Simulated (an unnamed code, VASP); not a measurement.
## One calculation of Ba4N, two programs

```
Ba N
1.0
     5.90109    0.00000    0.00000
     0.00000    5.90109    0.00000
     0.00000    0.00000    5.90109
Ba N
4 1
Direct
  0.00000 0.50000 0.50000
  0.50000 0.00000 0.50000
  0.50000 0.50000 0.00000
  0.00000 0.00000 0.00000
  0.50000 0.50000 0.50000
```

Alike in both runs: functional PBE; k mesh 4 × 4 × 4; occupations gaussian, width 0.1 eV; no spin polarisation.

The unnamed code relaxed the structure, and its values are those at the end. VASP's run is a single point on that final structure, the one shown.

```csv
,VASP,unnamed code
version,VASP 6.6.1,unnamed code
potentials or method,"VASP PAW PBE potentials, release 64 (Ba_sv, N)","scalar-relativistic, plane waves, PAW"
plane-wave cutoff (eV),520,420
valence electrons in the cell,45,45
```

The unnamed code gave:

```
gap on the k mesh at the Fermi level (eV) : none
pressure (GPa)                            : 0.1
```

Task: Estimate VASP's values.

Result: gap on the k mesh at the Fermi level (eV): none; pressure (GPa): 0.5.

A gap of «none» marks a metal or a gap that the smearing closes.

Spin-orbit coupling is off throughout.

How long it took:

|  | unnamed code | VASP |
| --- | --- | --- |
| wall time | 62 s | not given |
| run on | 1 thread | 1 core |
| processor | Intel Xeon Platinum 8488C (Sapphire Rapids) | AMD EPYC 9R45 (Zen 5) |
| launch command | `dft run input.yaml --threads 1 --pin off --max-ram 2048MiB --backend cpu --events-out ev --progress --plain --runs-dir out` | `mpirun -np 1 vasp_std > vasp.out` |

Each run was timed once on a host shared with other jobs, which can slow it. The unnamed code's time covers its whole relaxation, of 6 steps. The unnamed code was a development build.
